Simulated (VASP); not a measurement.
Here is a VASP 6.6.1 calculation.

INCAR

```
PREC = Accurate
ENCUT = 400
EDIFF = 1E-8
ISMEAR = -1
SIGMA = 0.05
LREAL = False
LASPH = True
NELM = 120
ALGO = Normal
ISIF = 2
LWAVE = False
LCHARG = False
GGA = PE
LEFG = True
NBANDS = 12
GGA_COMPAT = False
```

The input KPOINTS:

```
regular mesh
0
Gamma
  13 13 13
```

POSCAR

```
Sc
1.0
   -1.8263842731      1.8263842731      1.8263842731
    1.8263842731     -1.8263842731      1.8263842731
    1.8263842731      1.8263842731     -1.8263842731
Sc
1
Direct
    0.0000000000      0.0000000000      0.0000000000
```

Potentials or basis: VASP PAW PBE potentials, release 64 (Sc_sv).

Command:

```console
$ cat potpaw_PBE.64/Sc_sv/POTCAR > POTCAR
$ mpirun -np 1 vasp_std > vasp.out
```

Question: Predict the pressure.

Answer: 1.1 GPa.

Caveat: without QUAD_EFG the Cq values of the log hold for a quadrupole moment of 1 mb, not for the nuclei.

Cost: the VASP run behind this took 12 s on one MPI rank of Intel Xeon 6975P-C (Granite Rapids). The host was shared with other jobs, which can slow a run.
